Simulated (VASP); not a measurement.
# Zr3TiB4 (P-4m2) in VASP: single point with PBE

Aim: the single point of Zr3TiB4 with PBE.

Everything below comes from runs of VASP 6.6.1. Logs are shortened: lines on timing, memory, paths and dates and some standing lists are left out, and cuts for length are marked.

## Step 1: The cell of the first run

Symmetry: P-4m2, No. 115, tetragonal system. The conventional cell has a = 4.525 Å, b = 4.525 Å, c = 6.454 Å, α = 90.00°, β = 90.00°, γ = 90.00°. Zr (site symmetry 2mm) has 6 B at 2.44 to 2.68 Å and 2 Ti at 2.49 Å and 2 Zr at 3.15 Å within 3.2 Å. Within 3.2 Å of Zr (site symmetry -4m2) lie 4 B at 2.44 Å and 4 Zr at 3.15 Å. Ti (site symmetry -4m2) has 4 Zr at 2.49 Å and 8 B at 2.72 Å within 3.3 Å. Within 2.2 Å of B (site symmetry m) lie 1 B at 1.68 Å.

The cell was generated, and may not be a known phase.

## Step 2: Single point, PBE

INCAR reads:

```
  ALGO = Normal
  EDIFF = 1E-6
  ENCUT = 500
  GGA = PE
  GGA_COMPAT = False
  ISIF = 2
  ISMEAR = 0
  LASPH = True
  LCHARG = True
  LELF = True
  LREAL = False
  LVHAR = True
  LWAVE = False
  NBANDS = 40
  NELM = 120
  PREC = Accurate
  SIGMA = 0.2
```

KPOINTS reads:

```
k-points
0
Gamma
  4 4 3
```

POSCAR reads:

```
Zr3TiB4
1.0
    4.5250855628      0.0000000000      0.0000000000
    0.0000000000      4.5250855628      0.0000000000
    0.0000000000      0.0000000000      6.4535183742
Zr Ti B
3 1 4
Direct
    0.0000000000      0.5000000000      0.1606719040
    0.5000000000      0.0000000000      0.8393280960
    0.0000000000      0.0000000000      0.5000000000
    0.5000000000      0.5000000000      0.0000000000
    0.6858275774      0.0000000000      0.1935689717
    0.3141724226      0.0000000000      0.1935689717
    0.0000000000      0.3141724226      0.8064310283
    0.0000000000      0.6858275774      0.8064310283
```

Potentials or basis: VASP PAW PBE potentials, release 64 (Zr_sv, Ti_sv, B).

Started as:

```console
$ cat potpaw_PBE.64/Zr_sv/POTCAR potpaw_PBE.64/Ti_sv/POTCAR potpaw_PBE.64/B/POTCAR > POTCAR
$ mpirun -np 1 vasp_std > vasp.out
```

OUTCAR:

```text
EDIFF = 1E-6
   ENCUT = 500
   GGA = PE
   ISIF = 2
   ISMEAR = 0
   LASPH = True
   LREAL = False
   NELM = 120
   PREC = Accurate

 ion  position               nearest neighbor table
   1  0.000  0.500  0.161-   7 2.44   8 2.44   4 2.49   4 2.49   6 2.68   5 2.68   6 2.68   5 2.68
                             3 3.15   3 3.15   2 3.81   2 3.81   2 3.81   2 3.81
   2  0.500  0.000  0.839-   5 2.44   6 2.44   4 2.49   4 2.49   8 2.68   7 2.68   7 2.68   8 2.68
                             3 3.15   3 3.15   1 3.81   1 3.81   1 3.81   1 3.81
   3  0.000  0.000  0.500-   5 2.44   6 2.44   7 2.44   8 2.44   1 3.15   2 3.15   1 3.15   2 3.15

   4  0.500  0.500  0.000-   1 2.49   2 2.49   2 2.49   1 2.49
   5  0.686  0.000  0.194-   6 1.68   3 2.44   2 2.44   1 2.68   1 2.68
   6  0.314  0.000  0.194-   5 1.68   3 2.44   2 2.44   1 2.68   1 2.68
   7  0.000  0.314  0.806-   8 1.68   3 2.44   1 2.44   2 2.68   2 2.68
   8  0.000  0.686  0.806-   7 1.68   3 2.44   1 2.44   2 2.68   2 2.68

  LATTYP: Found a simple tetragonal cell.
 ALAT       =     4.5250855628
 C/A-ratio  =     1.4261649387

  Lattice vectors:

 A1 = (   4.5250855628,   0.0000000000,   0.0000000000)
 A2 = (   0.0000000000,   4.5250855628,   0.0000000000)
 A3 = (   0.0000000000,   0.0000000000,   6.4535183742)

Analysis of symmetry for initial positions (statically):
=====================================================================
 Subroutine PRICEL returns:
 Original cell was already a primitive cell.

 Routine SETGRP: Setting up the symmetry group for a
 simple tetragonal supercell.

 Subroutine GETGRP returns: Found  8 space group operations
 (whereof  8 operations were pure point group operations)
 out of a pool of 16 trial point group operations.

The static configuration has the point symmetry D_2d.

Analysis of symmetry for dynamics (positions and initial velocities):
=====================================================================
 Subroutine PRICEL returns:
 Original cell was already a primitive cell.

 Routine SETGRP: Setting up the symmetry group for a
 simple tetragonal supercell.

 Subroutine GETGRP returns: Found  8 space group operations
 (whereof  8 operations were pure point group operations)
 out of a pool of 16 trial point group operations.

The dynamic configuration has the point symmetry D_2d.

 Subroutine INISYM returns: Found  8 space group operations
 (whereof  8 operations are pure point group operations),
 and found     1 'primitive' translations

----------------------------------------------------------------------------------------

                                     Primitive cell

  volume of cell :     132.1448

  direct lattice vectors                    reciprocal lattice vectors
     4.525085563  0.000000000  0.000000000     0.220990296  0.000000000  0.000000000
     0.000000000  4.525085563  0.000000000     0.000000000  0.220990296  0.000000000
     0.000000000  0.000000000  6.453518374     0.000000000  0.000000000  0.154954235

  length of vectors
     4.525085563  4.525085563  6.453518374     0.220990296  0.220990296  0.154954235

  position of ions in fractional coordinates (direct lattice)
     0.000000000  0.500000000  0.160671904
     0.500000000  0.000000000  0.839328096
     0.000000000  0.000000000  0.500000000
     0.500000000  0.500000000  0.000000000
     0.685827577  0.000000000  0.193568972
     0.314172423  0.000000000  0.193568972
     0.000000000  0.314172423  0.806431028
     0.000000000  0.685827577  0.806431028

  ion indices of the primitive-cell ions
   primitive index   ion index
                 1           1
                 2           2
                 3           3
                 4           4
                 5           5
                 6           6
                 7           7
                 8           8

----------------------------------------------------------------------------------------

 KPOINTS: k-points

Automatic generation of k-mesh.
 Grid dimensions read from file:
 generate k-points for:    4    4    3

 Generating k-lattice:

  Cartesian coordinates                     Fractional coordinates (reciprocal lattice)
     0.055247574  0.000000000  0.000000000     0.250000000  0.000000000  0.000000000
     0.000000000  0.055247574  0.000000000     0.000000000  0.250000000  0.000000000
     0.000000000  0.000000000  0.051651412     0.000000000  0.000000000  0.333333333

  Length of vectors
     0.055247574  0.055247574  0.051651412

  Shift w.r.t. Gamma in fractional coordinates (k-lattice)
     0.000000000  0.000000000  0.000000000

 Subroutine IBZKPT returns following result:
 ===========================================

 Found     12 irreducible k-points:

 Following reciprocal coordinates:
            Coordinates               Weight
  0.000000  0.000000  0.000000      1.000000
  0.250000  0.000000  0.000000      4.000000
  0.500000  0.000000  0.000000      2.000000
  0.250000  0.250000  0.000000      4.000000
  0.500000  0.250000  0.000000      4.000000
  0.500000  0.500000  0.000000      1.000000
  0.000000  0.000000  0.333333      2.000000
  0.250000  0.000000  0.333333      8.000000
  0.500000  0.000000  0.333333      4.000000
  0.250000  0.250000  0.333333      8.000000
  0.500000  0.250000  0.333333      8.000000
  0.500000  0.500000  0.333333      2.000000
   k-points           NKPTS =     12   k-points in BZ     NKDIM =     12   number of bands    NBANDS=     40
   number of dos      NEDOS =    301   number of ions     NIONS =      8
   total plane-waves  NPLWV =  62208
   dimension x,y,z NGX =    36 NGY =   36 NGZ =   48
   dimension x,y,z NGXF=    72 NGYF=   72 NGZF=   96
   ions per type =               3   1   4
   NGX,Y,Z   is equivalent  to a cutoff of  13.23, 13.23, 12.37 a.u.
   NGXF,Y,Z  is equivalent  to a cutoff of  26.45, 26.45, 24.73 a.u.
 SYSTEM =  unknown system
   PREC   = accura    normal or accurate (medium, high low for compatibility)
   ISTART =      0    job   : 0-new  1-cont  2-samecut
   ICHARG =      2    charge: 1-file 2-atom 10-const
   ISPIN  =      1    spin polarized calculation?
   LNONCOLLINEAR =      F non collinear calculations
   LSORBIT =      F    spin-orbit coupling
   LASPH  =      T    aspherical Exc in radial PAW
   ENCUT  =  500.0 eV  36.75 Ry    6.06 a.u.   8.25  8.25 11.77*2*pi/ulx,y,z
   NELM   =    120;   NELMIN=  2; NELMDL= -5     # of ELM steps
   EDIFF  = 0.1E-05   stopping-criterion for ELM
   LREAL  =      F    real-space projection
   EDIFFG = 0.1E-04   stopping-criterion for IOM
   NSW    =      0    number of steps for IOM
   IBRION =     -1    ionic relax: 0-MD 1-quasi-New 2-CG
   NFREE  =      0    steps in history (QN), initial steepest desc. (CG)
   ISIF   =      2    stress and relaxation
   ISYM   =      2    0-nonsym 1-usesym 2-fastsym
   POTIM  = 0.5000    time-step for ionic-motion
   TEBEG  =    0.0;   TEEND  =   0.0 temperature during run
   PSTRESS=    0.0 pullay stress
   NELECT =      60.0000    total number of electrons
   NUPDOWN=      -1.0000    fix difference up-down
   EMIN   =  10.00;   EMAX   =-10.00  energy-range for DOS
   EFERMI =   0.00;   METHOD = LEGACY
   ISMEAR =     0;   SIGMA  =   0.20  broadening in eV -4-tet -1-fermi 0-gaus
   EFERMI_NEDOS =   21; number of points for ismear=-14 and -15
   IALGO  =     38    algorithm
   IMIX   =      4    mixing-type and parameters
     AMIX     =   0.40;   BMIX     =  1.00
     AMIX_MAG =   1.60;   BMIX_MAG =  1.00
  volume/ion in A,a.u.               =      16.52       111.47
  Fermi-wavevector in a.u.,A,eV,Ry     =   1.258274  2.377793 21.541469  1.583253
  Thomas-Fermi vector in A             =   2.391892
   LORBIT       =      0    0 simple, 1 ext, 2 COOP (PROOUT), +10 PAW based schemes
   GGA     = PE    functional components
   LHFCALC =     F    Hartree Fock is set to
   AEXX    =    0.0000 exact exchange contribution
   IVDW    =     0    specifies the selected vdW correction
   LEPSILON=     F    determine dielectric tensor
   LRPA    =     F    only Hartree local field effects (RPA)
 non-spin polarized calculation
 Gauss-broadening in eV      SIGMA  =   0.20
  energy-cutoff  :      500.00
  volume of cell :      132.14
 maximum number of plane-waves:      3368
 NGX is ok and might be reduce to    36

 number of electron      59.9999998 magnetization

 Free energy of the ion-electron system (eV)
  ---------------------------------------------------
  ext. energy  EPLUGINS =         0.00000000
  ---------------------------------------------------
  free energy    TOTEN  =       -55.15786310 eV

  energy without entropy =      -55.02201037  energy(sigma->0) =      -55.08993673

 E-fermi :   6.5347     XC(G=0): -10.4940

 val. band max:        6.5016755340   @ k =   0.0000   0.0000   0.3333
 cond. band min:       6.5480461829   @ k =   0.5000   0.2500   0.3333
 fundamental gap:      0.0463706490
 Fermi energy:         6.5346578267

 k-point     1 :       0.0000    0.0000    0.0000
  band No.  band energies     occupation
      1     -49.8654      2.00000
      2     -42.1941      2.00000
      3     -41.8318      2.00000
      4     -41.8230      2.00000
      5     -26.3554      2.00000
      6     -26.3554      2.00000
[... 32 lines left out ...]
     39       8.8934      0.00000
     40       8.8934      0.00000

 k-point     2 :       0.2500    0.0000    0.0000
  band No.  band energies     occupation
      1     -49.8643      2.00000
      2     -42.1928      2.00000
      3     -41.8342      2.00000
      4     -41.8267      2.00000
      5     -26.3541      2.00000
      6     -26.3207      2.00000
[... 419 lines left out ...]
     39       9.3983      0.00000
     40       9.7726      0.00000

 k-point    12 :       0.5000    0.5000    0.3333
  band No.  band energies     occupation
      1     -49.8609      2.00000
      2     -42.1888      2.00000
      3     -41.8398      2.00000
      4     -41.8398      2.00000
      5     -26.2678      2.00000
      6     -26.2678      2.00000
[... 32 lines left out ...]
     39       8.8457      0.00000
     40       9.8012      0.00000

------------------------ aborting loop because EDIFF is reached ----------------------------------------

  FORCE on cell =-STRESS in cart. coord.  units (eV):
  Direction    XX          YY          ZZ          XY          YZ          ZX
  --------------------------------------------------------------------------------------
  -------------------------------------------------------------------------------------
  Total       -0.0055490     -0.0055490     -0.3400466      0.0000000     -0.0000000      0.0000000
  in kB       -0.0672784     -0.0672784     -4.1228628      0.0000000     -0.0000000      0.0000000
  external PRESSURE =      -1.4191399 kB  Pullay stress =       0.0000000 kB

 VOLUME and BASIS-vectors are now :
 -----------------------------------------------------------------------------
  energy-cutoff  :      500.00
  volume of cell :      132.14
      direct lattice vectors                 reciprocal lattice vectors
     4.525085563  0.000000000  0.000000000     0.220990296  0.000000000  0.000000000
     0.000000000  4.525085563  0.000000000     0.000000000  0.220990296  0.000000000
     0.000000000  0.000000000  6.453518374     0.000000000  0.000000000  0.154954235

 POSITION                                       TOTAL-FORCE (eV/Angst)
 -----------------------------------------------------------------------------------
      0.00000      2.26254      1.03690        -0.000000      0.000000      0.025223
      2.26254      0.00000      5.41662        -0.000000      0.000000     -0.025223
      0.00000      0.00000      3.22676        -0.000000      0.000000     -0.000000
      2.26254      2.26254      0.00000        -0.000000      0.000000     -0.000000
      3.10343      0.00000      1.24920         0.043345      0.000000      0.043001
      1.42166      0.00000      1.24920        -0.043345      0.000000      0.043001
      0.00000      1.42166      5.20432        -0.000000     -0.043345     -0.043001
      0.00000      3.10343      5.20432        -0.000000      0.043345     -0.043001
 -----------------------------------------------------------------------------------
    total drift:                               -0.000000      0.000000      0.000000

  FREE ENERGIE OF THE ION-ELECTRON SYSTEM (eV)
  ---------------------------------------------------
  free  energy   TOTEN  =       -55.1578630952 eV

  energy  without entropy=      -55.0220103666  energy(sigma->0) =      -55.08993673
```

Run time: 1.8 min. Hardware: 1 thread of Intel Xeon 8481C, shared host; peak memory 0.25 GiB.

Results:

| Quantity | Value |
| --- | --- |
| Free energy | -55.1579 eV |
| Pressure | -0.1 GPa |
| Largest force | 0.061 eV/Å |
| Band gap on the k mesh | zero (bands 30 and 31 overlap by 0.38 eV) |

Forces on the atoms (eV/Å):
```
Zr   0.000  0.000  0.025
Zr   0.000  0.000 -0.025
Zr   0.000  0.000  0.000
Ti   0.000  0.000  0.000
B    0.043  0.000  0.043
B   -0.043  0.000  0.043
B    0.000 -0.043 -0.043
B    0.000  0.043 -0.043
```

Levels at points of the mesh, in eV from the Fermi level:
```
           k point  band 26  band 27  band 28  band 29  band 30  band 31  band 32  band 33  band 34  band 35
(0.00, 0.00, 0.00)    -2.38    -1.45    -0.60    -0.29    -0.07     0.02     0.02     0.49     0.51     1.13
(0.50, 0.00, 0.00)    -0.97    -0.84    -0.55     0.06     0.07     0.25     0.52     0.68     1.05     1.15
(0.50, 0.50, 0.00)    -1.80    -1.44    -1.44    -0.54    -0.54     0.61     0.61     0.93     1.26     1.55
```

The gap in the log of VASP goes by the Fermi energy; the results here count the filled bands.